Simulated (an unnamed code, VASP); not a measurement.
# Ge in VASP and in the unnamed code

File INCAR:

```
ALGO     = Normal         # electronic algorithm
EDIFF    = 1E-7           # SCF threshold, eV
EDIFFG   = -0.04          # ionic threshold
ENCUT    = 600            # plane-wave cutoff, eV
GGA      = PE             # functional
IBRION   = 2              # ionic algorithm
ISIF     = 3              # what is computed and relaxed
ISMEAR   = 0              # smearing method
LASPH    = T              # aspherical terms in the spheres
LCHARG   = F              # write CHGCAR
LREAL    = F              # projectors in reciprocal space
LWAVE    = F              # write WAVECAR
NELM     = 80             # most SCF steps
NSW      = 90             # ionic steps
PREC     = Accurate       # precision mode
SIGMA    = 0.1            # smearing width, eV
```

KPOINTS

```
k-points
0
Gamma
  3 3 4
```

The input POSCAR:

```
Ge
1.0
    7.6356383600      0.0000000000      0.0000000000
   -3.8178191800      6.6126568000      0.0000000000
    0.0000000000      0.0000000000      5.1886425500
Ge
12
Direct
    0.2898411700      0.0000000000      0.0000000000
    0.0000000000      0.2898411700      0.6666666700
    0.7101588300      0.7101588300      0.3333333300
    0.7101588300      0.0000000000      0.5000000000
    0.0000000000      0.7101588300      0.1666666700
    0.2898411700      0.2898411700      0.8333333300
    0.4082289600      0.8164579300      0.7500000000
    0.1835420700      0.5917710400      0.4166666700
    0.4082289600      0.5917710400      0.0833333300
    0.5917710400      0.1835420700      0.2500000000
    0.8164579300      0.4082289600      0.9166666700
    0.5917710400      0.4082289600      0.5833333300
```

Input for the unnamed code:

```yaml
crystal:
  lattice:
    - [7.63563836, 0.0, 0.0]
    - [-3.81781918, 6.6126568, 0.0]
    - [0.0, 0.0, 5.18864255]
  atoms:
    - { symbol: Ge, position: [0.28984117, 0.0, 0.0] }
    - { symbol: Ge, position: [0.0, 0.28984117, 0.66666667] }
    - { symbol: Ge, position: [0.71015883, 0.71015883, 0.33333333] }
    - { symbol: Ge, position: [0.71015883, 0.0, 0.5] }
    - { symbol: Ge, position: [0.0, 0.71015883, 0.16666667] }
    - { symbol: Ge, position: [0.28984117, 0.28984117, 0.83333333] }
    - { symbol: Ge, position: [0.40822896, 0.81645793, 0.75] }
    - { symbol: Ge, position: [0.18354207, 0.59177104, 0.41666667] }
    - { symbol: Ge, position: [0.40822896, 0.59177104, 0.08333333] }
    - { symbol: Ge, position: [0.59177104, 0.18354207, 0.25] }
    - { symbol: Ge, position: [0.81645793, 0.40822896, 0.91666667] }
    - { symbol: Ge, position: [0.59177104, 0.40822896, 0.58333333] }
basis:
  ecutwfc: 420
kpoints:
  mp_grid: { grid: [3, 3, 4] }
hamiltonian:
  xc: pbe
scf:
  occupations: { method: gaussian, width: 0.1 }
  lower_state_search: "off"
output:
  forces: true
  stress: true
  eigenvalues: true
relax:
  adjacent_minimum: "off"
  f_tol: 0.04
  max_steps: 70
  cell: { stress_tol: 0.4 }
```

Alike in both runs: task relaxation of cell and atoms; functional PBE; k mesh 3 × 3 × 4; occupations gaussian, width 0.1 eV; no spin polarisation.

|  | VASP | unnamed code |
| --- | --- | --- |
| version | VASP 6.6.1 | unnamed code |
| potentials or method | VASP PAW PBE potentials, release 64 (Ge_d) | scalar-relativistic, plane waves, PAW |
| plane-wave cutoff (eV) | 600 | 420 |
| valence electrons in the cell | 168 | 168 |

VASP gave:

- gap on the k mesh at the Fermi level, each at its own relaxed structure (eV): 0.90
- relaxed volume (Å³/atom): 24.92
- relaxed length of the cell vector where the two differ most in proportion (Å): 5.504

**Question.** Which values does the unnamed code return?

**Answer.** gap on the k mesh at the Fermi level, each at its own relaxed structure (eV): 0.90; relaxed volume (Å³/atom): 24.88; relaxed length of the cell vector where the two differ most in proportion (Å): 5.519.

Run times:

|  | VASP | unnamed code |
| --- | --- | --- |
| wall time | not given | 206 s |
| run on | 1 core | 1 thread |
| processor | virtual AMD Turin | Arm Neoverse V1 |
| launch command | `mpirun -np 1 vasp_std > vasp.out` | `dft run input.yaml --threads 1 --pin off --max-ram 2560MiB --backend cpu --events-out ev --progress --plain --runs-dir out` |

Each run was timed once on a shared host, so it is rough. The unnamed code's time covers its whole relaxation, of 6 steps. The unnamed code was a development build. These times show the scale of the cost.
